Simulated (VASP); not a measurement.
Set up this calculation in VASP 6.6.1, as the native input.

- Task: single point
- Functional: PBE
- Potentials or basis: VASP PAW PBE potentials, release 64 (Ni, Os)
- Cutoff: 600 eV
- k mesh: 5 × 5 × 5
- Occupations: fermi-dirac, width 0.1 eV
- Spin: no spin polarisation
- Dipole correction: no
- Further INCAR settings: ALGO = Normal; EDIFF = 1e-06; NBANDS = 35

The structure of NiOs2 lies in POSCAR:

```
NiOs2
1.0
    0.0000000000      3.3487610000      3.3487610000
    3.3487610000      0.0000000000      3.3487610000
    3.3487610000      3.3487610000      0.0000000000
Ni Os
2 4
Direct
    0.0000000000      0.0000000000      0.0000000000
    0.2500000000      0.2500000000      0.2500000000
    0.6250000000      0.6250000000      0.6250000000
    0.1250000000      0.6250000000      0.6250000000
    0.6250000000      0.6250000000      0.1250000000
    0.6250000000      0.1250000000      0.6250000000
```

The input as run:

INCAR

```
SYSTEM = NiOs2
ALGO     = Normal         ! electronic algorithm
EDIFF    = 1E-6           ! SCF threshold, eV
ENCUT    = 600            ! plane-wave cutoff, eV
GGA      = PE             ! functional
GGA_COMPAT= .False.      
ISIF     = 2              ! what is computed and relaxed
ISMEAR   = -1             ! smearing method
LASPH    = .True.         ! aspherical terms in the spheres
LCHARG   = .True.         ! write CHGCAR
LELF     = .True.         ! ELF
LREAL    = .False.        ! projectors in reciprocal space
LVHAR    = .True.       
LWAVE    = .False.        ! write WAVECAR
NBANDS   = 35             ! bands
NELM     = 120            ! most SCF steps
PREC     = Accurate       ! precision mode
SIGMA    = 0.1            ! smearing width, eV
```

KPOINTS

```
k-points
0
Gamma
  5 5 5
  0 0 0
```

Potentials or basis: VASP PAW PBE potentials, release 64 (Ni, Os).

Run with:

```bash
$ cat potpaw_PBE.64/Ni/POTCAR potpaw_PBE.64/Os/POTCAR > POTCAR
$ mpirun -np 1 vasp_std > vasp.out
```

It gave:

```yaml
Pressure: 80.2 GPa
Band_gap_on_the_k_mesh: zero (bands 26 and 27 overlap by 1.24 eV)
```

Caveat: the cell stands under pressure; spin-orbit coupling is left out, which moves the levels of the heavy elements.

It took 52 s on 1 thread of Intel(R) Xeon(R) Processor (Emerald Rapids) (shared host), peak memory 0.24 GiB.
